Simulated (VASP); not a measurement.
# Hf2SnSe6 (P-31m) in VASP: a series of runs

Hf2SnSe6 is run at these levels: PBE; tasks: single point.

Everything below comes from runs of VASP 6.6.1. Logs are shortened: lines on timing, memory, paths and dates and some standing lists are left out, and cuts for length are marked.

## 1. The cell of the first run

The structure is trigonal, space group P-31m (No. 162). The conventional cell has a = 6.611 Å, b = 6.611 Å, c = 7.205 Å, α = 90.00°, β = 90.00°, γ = 120.00°. Hf (site symmetry 32) has 6 Se at 2.70 Å within 3.6 Å. Sn (site symmetry -3m) has 6 Se at 2.75 Å within 3.6 Å. Se (site symmetry m) has 2 Hf at 2.70 Å and 1 Sn at 2.75 Å within 3.6 Å.

## 2. Single point, PBE

The input, INCAR:

```
SYSTEM = Hf2SnSe6
PREC = Accurate
ENCUT = 500
EDIFF = 1E-6
ISMEAR = 0
SIGMA = 0.2
LREAL = .False.
LASPH = .True.
NELM = 120
ALGO = Normal
ISIF = 2
LWAVE = .False.
LCHARG = .True.
GGA = PE
LELF = .True.
LVHAR = .True.
NBANDS = 45
GGA_COMPAT = .False.
```

The input, KPOINTS:

```
regular mesh
0
Gamma
  6 6 4
  0 0 0
```

The input, POSCAR:

```
Hf2SnSe6
1.0
    6.6105194389      0.0000000000      0.0000000000
   -3.3052597195      5.7248777663      0.0000000000
    0.0000000000      0.0000000000      7.2051010000
Hf Sn Se
2 1 6
Direct
    0.6666666667      0.3333333333      0.0000000000
    0.3333333333      0.6666666667      0.0000000000
    0.0000000000      0.0000000000      0.0000000000
    0.6604310000      0.6604310000      0.2202460000
    0.3395690000      0.0000000000      0.2202460000
    1.0000000000      0.3395690000      0.2202460000
    1.0000000000      0.6604310000      0.7797540000
    0.6604310000      0.0000000000      0.7797540000
    0.3395690000      0.3395690000      0.7797540000
```

Potentials or basis: VASP PAW PBE potentials, release 64 (Hf_pv, Sn_d, Se).

Run with:

```console
> cat potpaw_PBE.64/Hf_pv/POTCAR potpaw_PBE.64/Sn_d/POTCAR potpaw_PBE.64/Se/POTCAR > POTCAR
> mpirun -np 1 vasp_std > vasp.out
```

OUTCAR:

```text
SYSTEM = Hf2SnSe6
   PREC = Accurate
   ENCUT = 500
   EDIFF = 1E-6
   ISMEAR = 0
   LREAL = .False.
   LASPH = .True.
   NELM = 120
   ISIF = 2
   GGA = PE

 ion  position               nearest neighbor table
   1  0.667  0.333  0.000-   6 2.70   8 2.70   7 2.70   5 2.70   9 2.70   4 2.70   2 3.82   2 3.82
                             2 3.82
   2  0.333  0.667  0.000-   7 2.70   5 2.70   6 2.70   8 2.70   4 2.70   9 2.70   1 3.82   1 3.82
                             1 3.82
   3  0.000  0.000  0.000-   4 2.75   9 2.75   8 2.75   5 2.75   6 2.75   7 2.75
   4  0.660  0.660  0.220-   2 2.70   1 2.70   3 2.75
   5  0.340  0.000  0.220-   2 2.70   1 2.70   3 2.75
   6  0.000  0.340  0.220-   1 2.70   2 2.70   3 2.75
   7  0.000  0.660  0.780-   2 2.70   1 2.70   3 2.75
   8  0.660  0.000  0.780-   1 2.70   2 2.70   3 2.75
   9  0.340  0.340  0.780-   1 2.70   2 2.70   3 2.75

  LATTYP: Found a hexagonal cell.
 ALAT       =     6.6105194389
 C/A-ratio  =     1.0899447565

  Lattice vectors:

 A1 = (   6.6105194389,   0.0000000000,   0.0000000000)
 A2 = (  -3.3052597195,   5.7248777663,   0.0000000000)
 A3 = (   0.0000000000,   0.0000000000,   7.2051010000)

Analysis of symmetry for initial positions (statically):
=====================================================================
 Subroutine PRICEL returns:
 Original cell was already a primitive cell.

 Routine SETGRP: Setting up the symmetry group for a
 hexagonal supercell.

 Subroutine GETGRP returns: Found 12 space group operations
 (whereof 12 operations were pure point group operations)
 out of a pool of 24 trial point group operations.

The static configuration has the point symmetry D_3d.

Analysis of symmetry for dynamics (positions and initial velocities):
=====================================================================
 Subroutine PRICEL returns:
 Original cell was already a primitive cell.

 Routine SETGRP: Setting up the symmetry group for a
 hexagonal supercell.

 Subroutine GETGRP returns: Found 12 space group operations
 (whereof 12 operations were pure point group operations)
 out of a pool of 24 trial point group operations.

The dynamic configuration has the point symmetry D_3d.

 Subroutine INISYM returns: Found 12 space group operations
 (whereof 12 operations are pure point group operations),
 and found     1 'primitive' translations

----------------------------------------------------------------------------------------

                                     Primitive cell

  volume of cell :     272.6728

  direct lattice vectors                    reciprocal lattice vectors
     6.610519439  0.000000000  0.000000000     0.151274043  0.087338109  0.000000000
    -3.305259719  5.724877766  0.000000000     0.000000000  0.174676219  0.000000000
     0.000000000  0.000000000  7.205101000     0.000000000  0.000000000  0.138790560

  length of vectors
     6.610519439  6.610519439  7.205101000     0.174676219  0.174676219  0.138790560

  position of ions in fractional coordinates (direct lattice)
     0.666666667  0.333333333  0.000000000
     0.333333333  0.666666667  0.000000000
     0.000000000  0.000000000  0.000000000
     0.660431000  0.660431000  0.220246000
     0.339569000  0.000000000  0.220246000
     0.000000000  0.339569000  0.220246000
     0.000000000  0.660431000  0.779754000
     0.660431000  0.000000000  0.779754000
     0.339569000  0.339569000  0.779754000

  ion indices of the primitive-cell ions
   primitive index   ion index
                 1           1
                 2           2
                 3           3
                 4           4
                 5           5
                 6           6
                 7           7
                 8           8
                 9           9

----------------------------------------------------------------------------------------

 KPOINTS: regular mesh

Automatic generation of k-mesh.
 Grid dimensions read from file:
 generate k-points for:    6    6    4

 Generating k-lattice:

  Cartesian coordinates                     Fractional coordinates (reciprocal lattice)
     0.025212340  0.014556352  0.000000000     0.166666667  0.000000000  0.000000000
     0.000000000  0.029112703  0.000000000     0.000000000  0.166666667  0.000000000
     0.000000000  0.000000000  0.034697640     0.000000000  0.000000000  0.250000000

  Length of vectors
     0.029112703  0.029112703  0.034697640

  Shift w.r.t. Gamma in fractional coordinates (k-lattice)
     0.000000000  0.000000000  0.000000000

 Subroutine IBZKPT returns following result:
 ===========================================

 Found     24 irreducible k-points:

 Following reciprocal coordinates:
            Coordinates               Weight
  0.000000  0.000000  0.000000      1.000000
  0.166667  0.000000  0.000000      6.000000
  0.333333  0.000000  0.000000      6.000000
  0.500000  0.000000  0.000000      3.000000
  0.166667  0.166667  0.000000      6.000000
  0.333333  0.166667  0.000000     12.000000
[... 16 lines left out ...]
  0.333333  0.166667  0.500000     12.000000
  0.333333  0.333333  0.500000      2.000000
   k-points           NKPTS =     24   k-points in BZ     NKDIM =     24   number of bands    NBANDS=     45
   number of dos      NEDOS =    301   number of ions     NIONS =      9
   total plane-waves  NPLWV = 124416
   dimension x,y,z NGX =    48 NGY =   48 NGZ =   54
   dimension x,y,z NGXF=    96 NGYF=   96 NGZF=  108
   ions per type =               2   1   6
   NGX,Y,Z   is equivalent  to a cutoff of  12.07, 12.07, 12.46 a.u.
   NGXF,Y,Z  is equivalent  to a cutoff of  24.14, 24.14, 24.92 a.u.
 SYSTEM =  Hf2SnSe6
   PREC   = accura    normal or accurate (medium, high low for compatibility)
   ISTART =      0    job   : 0-new  1-cont  2-samecut
   ICHARG =      2    charge: 1-file 2-atom 10-const
   ISPIN  =      1    spin polarized calculation?
   LNONCOLLINEAR =      F non collinear calculations
   LSORBIT =      F    spin-orbit coupling
   LASPH  =      T    aspherical Exc in radial PAW
   ENCUT  =  500.0 eV  36.75 Ry    6.06 a.u.  12.05 12.05 13.14*2*pi/ulx,y,z
   NELM   =    120;   NELMIN=  2; NELMDL= -5     # of ELM steps
   EDIFF  = 0.1E-05   stopping-criterion for ELM
   LREAL  =      F    real-space projection
   EDIFFG = 0.1E-04   stopping-criterion for IOM
   NSW    =      0    number of steps for IOM
   IBRION =     -1    ionic relax: 0-MD 1-quasi-New 2-CG
   NFREE  =      0    steps in history (QN), initial steepest desc. (CG)
   ISIF   =      2    stress and relaxation
   ISYM   =      2    0-nonsym 1-usesym 2-fastsym
   POTIM  = 0.5000    time-step for ionic-motion
   TEBEG  =    0.0;   TEEND  =   0.0 temperature during run
   PSTRESS=    0.0 pullay stress
   NELECT =      70.0000    total number of electrons
   NUPDOWN=      -1.0000    fix difference up-down
   EMIN   =  10.00;   EMAX   =-10.00  energy-range for DOS
   EFERMI =   0.00;   METHOD = LEGACY
   ISMEAR =     0;   SIGMA  =   0.20  broadening in eV -4-tet -1-fermi 0-gaus
   EFERMI_NEDOS =   21; number of points for ismear=-14 and -15
   IALGO  =     38    algorithm
   IMIX   =      4    mixing-type and parameters
     AMIX     =   0.40;   BMIX     =  1.00
     AMIX_MAG =   1.60;   BMIX_MAG =  1.00
  volume/ion in A,a.u.               =      30.30       204.45
  Fermi-wavevector in a.u.,A,eV,Ry     =   1.040464  1.966191 14.729184  1.082564
  Thomas-Fermi vector in A             =   2.175040
   LORBIT       =      0    0 simple, 1 ext, 2 COOP (PROOUT), +10 PAW based schemes
   GGA     = PE    functional components
   LHFCALC =     F    Hartree Fock is set to
   AEXX    =    0.0000 exact exchange contribution
   IVDW    =     0    specifies the selected vdW correction
   LEPSILON=     F    determine dielectric tensor
   LRPA    =     F    only Hartree local field effects (RPA)
 non-spin polarized calculation
 Gauss-broadening in eV      SIGMA  =   0.20
  energy-cutoff  :      500.00
  volume of cell :      272.67
 maximum number of plane-waves:      6937
   NGX = 25   NGY = 25   NGZ = 27

 number of electron      70.0000012 magnetization

 Free energy of the ion-electron system (eV)
  ---------------------------------------------------
  ext. energy  EPLUGINS =         0.00000000
  ---------------------------------------------------
  free energy    TOTEN  =       -53.38899490 eV

  energy without entropy =      -53.37246954  energy(sigma->0) =      -53.38073222

 E-fermi :   1.9652     XC(G=0):  -8.5071

 val. band max:        1.8718889570   @ k =   0.0000   0.0000   0.0000
 cond. band min:       2.0326024346   @ k =  -0.3333  -0.3333   0.2500
 fundamental gap:      0.1607134776
 Fermi energy:         1.9651747138

 k-point     1 :       0.0000    0.0000    0.0000
  band No.  band energies     occupation
      1     -29.2933      2.00000
      2     -29.2933      2.00000
      3     -29.2440      2.00000
      4     -29.2440      2.00000
      5     -29.2374      2.00000
      6     -29.2204      2.00000
[... 37 lines left out ...]
     44       6.3368      0.00000
     45       6.3435      0.00000

 k-point     2 :       0.1667    0.0000    0.0000
  band No.  band energies     occupation
      1     -29.2945      2.00000
      2     -29.2909      2.00000
      3     -29.2465      2.00000
      4     -29.2430      2.00000
      5     -29.2363      2.00000
      6     -29.2213      2.00000
[... 37 lines left out ...]
     44       6.3343      0.00000
     45       6.5566      0.00000

 k-point     3 :       0.3333    0.0000    0.0000
  band No.  band energies     occupation
      1     -29.2965      2.00000
      2     -29.2851      2.00000
      3     -29.2525      2.00000
      4     -29.2412      2.00000
      5     -29.2335      2.00000
      6     -29.2239      2.00000
[... 37 lines left out ...]
     44       6.1328      0.00000
     45       6.6543      0.00000

 k-point     4 :       0.5000    0.0000    0.0000
  band No.  band energies     occupation
      1     -29.2975      2.00000
      2     -29.2812      2.00000
      3     -29.2564      2.00000
      4     -29.2404      2.00000
      5     -29.2312      2.00000
      6     -29.2260      2.00000
[... 901 lines left out ...]
     44       6.3130      0.00000
     45       6.5452      0.00000

 k-point    23 :       0.3333    0.1667    0.5000
  band No.  band energies     occupation
      1     -29.2984      2.00000
      2     -29.2790      2.00000
      3     -29.2588      2.00000
      4     -29.2392      2.00000
      5     -29.2315      2.00000
      6     -29.2259      2.00000
[... 37 lines left out ...]
     44       6.3251      0.00000
     45       6.3981      0.00000

 k-point    24 :       0.3333    0.3333    0.5000
  band No.  band energies     occupation
      1     -29.2996      2.00000
      2     -29.2689      2.00000
      3     -29.2689      2.00000
      4     -29.2378      2.00000
      5     -29.2288      2.00000
      6     -29.2288      2.00000
[... 37 lines left out ...]
     44       6.1891      0.00000
     45       6.1891      0.00000

------------------------ aborting loop because EDIFF is reached ----------------------------------------

  FORCE on cell =-STRESS in cart. coord.  units (eV):
  Direction    XX          YY          ZZ          XY          YZ          ZX
  --------------------------------------------------------------------------------------
  -------------------------------------------------------------------------------------
  Total       -0.2592038     -0.2592038     -0.2358333      0.0000000     -0.0000000      0.0000000
  in kB       -1.5230355     -1.5230355     -1.3857149      0.0000000     -0.0000000      0.0000000
  external PRESSURE =      -1.4772620 kB  Pullay stress =       0.0000000 kB

 VOLUME and BASIS-vectors are now :
 -----------------------------------------------------------------------------
  energy-cutoff  :      500.00
  volume of cell :      272.67
      direct lattice vectors                 reciprocal lattice vectors
     6.610519439  0.000000000  0.000000000     0.151274043  0.087338109  0.000000000
    -3.305259719  5.724877766  0.000000000     0.000000000  0.174676219  0.000000000
     0.000000000  0.000000000  7.205101000     0.000000000  0.000000000  0.138790560

 POSITION                                       TOTAL-FORCE (eV/Angst)
 -----------------------------------------------------------------------------------
      3.30526      1.90829      0.00000         0.000000     -0.000000      0.000000
     -0.00000      3.81659      0.00000        -0.000000     -0.000000      0.000000
      0.00000      0.00000      0.00000         0.000000     -0.000000      0.000000
      2.18290      3.78089      1.58689        -0.019589     -0.033929     -0.023377
      2.24473      0.00000      1.58689         0.039178     -0.000000     -0.023377
     -1.12236      1.94399      1.58689        -0.019589      0.033929     -0.023377
     -2.18290      3.78089      5.61821         0.019589     -0.033929      0.023377
      4.36579      0.00000      5.61821        -0.039178     -0.000000      0.023377
      1.12236      1.94399      5.61821         0.019589      0.033929      0.023377
 -----------------------------------------------------------------------------------
    total drift:                               -0.000000      0.000000      0.000000

  FREE ENERGIE OF THE ION-ELECTRON SYSTEM (eV)
  ---------------------------------------------------
  free  energy   TOTEN  =       -53.3889948995 eV

  energy  without entropy=      -53.3724695395  energy(sigma->0) =      -53.38073222
```

It took 5.8 min on 1 thread of Oxide Virtual Turin-like, shared host; peak memory 0.47 GiB.

What came out:

```
Free energy            : -53.3890 eV
Pressure               : -0.1 GPa
Largest force          : 0.046 eV/Å
Band gap on the k mesh : 0.16 eV (least direct gap 0.53 eV)
```

Forces on the atoms (eV/Å):
```
Hf   0.000  0.000  0.000
Hf   0.000  0.000  0.000
Sn   0.000  0.000  0.000
Se  -0.020 -0.034 -0.023
Se   0.039  0.000 -0.023
Se  -0.020  0.034 -0.023
Se   0.020 -0.034  0.023
Se  -0.039  0.000  0.023
Se   0.020  0.034  0.023
```

Caveat: semilocal functionals underestimate gaps, and a narrow one can read as zero; spin-orbit coupling is left out, which moves the levels of the heavy elements; this functional lacks dispersion, which binds layers or chains, so the pressure and a relaxed spacing across them are unreliable. A k mesh can miss the band edges.

[end of part 1 of 2]
